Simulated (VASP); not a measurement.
Here is a VASP 6.6.1 calculation.

INCAR

```
  PREC = Accurate
  ENCUT = 500
  EDIFF = 1E-6
  ISMEAR = 0
  SIGMA = 0.15
  LREAL = False
  LASPH = True
  NELM = 120
  ALGO = Normal
  ISIF = 2
  LWAVE = False
  LCHARG = False
  GGA = PE
  NBANDS = 22
  GGA_COMPAT = False
```

File KPOINTS:

```
Automatic mesh
0
Gamma
  30 30 16
```

File POSCAR:

```
Rh
1.0
    2.6395830769      0.0000000000      0.0000000000
   -1.3197915385      2.2859460000      0.0000000000
    0.0000000000      0.0000000000      4.6724981857
Rh
2
Direct
    0.6666666667      0.3333333333      0.7500000000
    0.3333333333      0.6666666667      0.2500000000
```

Potentials or basis: VASP PAW PBE potentials, release 64 (Rh_pv).

Launch:

```bash
$ cat potpaw_PBE.64/Rh_pv/POTCAR > POTCAR
$ mpirun -np 1 vasp_std > vasp.out
```

What does it give for the band gap on the k mesh?

Zero (bands 15 and 16 overlap by 2.58 eV).

Predict the pressure.

2.4 GPa.

Stress tensor (GPa, compression positive):
```
 10.52   0.00   0.00
  0.00  10.52   0.00
  0.00   0.00 -13.95
```

Caveat: the stress differs along the axes, from -14 to 11 GPa.

Timing: the PBE single point behind this (2 atoms in its input) needed 10 min of wall time on one MPI rank of virtual AMD Turin. The host was shared, so the time is rough.
